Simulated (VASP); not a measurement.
Set up this calculation in VASP 6.6.1, as the native input.

| Quantity | Value |
| --- | --- |
| Task | relaxation of shape and atoms at fixed volume |
| Functional | PBE |
| Potentials or basis | VASP PAW PBE potentials, release 64 (Hg, P) |
| Cutoff | 600 eV |
| k mesh | 6 × 6 × 6 |
| Occupations | gaussian, width 0.02 eV |
| Spin | no spin polarisation |
| Dipole correction | no |
| Further INCAR settings | ALGO = Normal; EDIFF = 1e-06; IBRION = 2; EDIFFG = -0.01; NSW = 50; ISIF = 4 |

The structure of Hg3P2 lies in POSCAR:

```
Hg3P2
1.0
    3.5433835875      2.0457734681      3.3034404512
   -3.5433835875      2.0457734681      3.3034404512
    0.0000000000     -4.0915469362      3.3034404512
Hg P
3 2
Direct
    0.5000000000      0.0000000000      0.0000000000
    0.0000000000      0.5000000000      0.0000000000
    0.0000000000      0.0000000000      0.5000000000
    0.2967481581      0.2967481581      0.2967481581
    0.7032518419      0.7032518419      0.7032518419
```

The input as run:

INCAR

```
SYSTEM = Hg3P2
PREC     = Accurate       ! precision mode
ENCUT    = 600            ! plane-wave cutoff, eV
EDIFF    = 1E-6           ! SCF threshold, eV
ISMEAR   = 0              ! smearing method
SIGMA    = 0.02           ! smearing width, eV
LREAL    = .False.        ! projectors in reciprocal space
LASPH    = .True.         ! aspherical terms in the spheres
NELM     = 100            ! most SCF steps
ALGO     = Normal         ! electronic algorithm
ISIF     = 4              ! what is computed and relaxed
LWAVE    = .False.        ! write WAVECAR
LCHARG   = .False.        ! write CHGCAR
GGA      = PE             ! functional
IBRION   = 2              ! ionic algorithm
NSW      = 50             ! ionic steps
EDIFFG   = -0.01          ! ionic threshold
```

KPOINTS

```
regular mesh
0
Gamma
  6 6 6
  0 0 0
```

Potentials or basis: VASP PAW PBE potentials, release 64 (Hg, P).

Command:

```sh
$ cat potpaw_PBE.64/Hg/POTCAR potpaw_PBE.64/P/POTCAR > POTCAR
$ mpirun -np 1 vasp_std > vasp.out
```

Results of the run:

```yaml
Energy_gained_by_relaxing: 5.7 meV/atom
Ionic_steps: 7
Pressure_after_relaxing: 0.9 GPa
Largest_force_after_relaxing: 0.006 eV/Å
Band_gap_on_the_k_mesh: 1.56 eV (least direct gap 1.80 eV)
```

Caveat: spin-orbit coupling is left out, which moves the levels of the heavy elements.

It took 6.3 min on 1 thread of Intel(R) Xeon(R) Platinum 8488C (Sapphire Rapids) (shared host), peak memory 0.34 GiB.
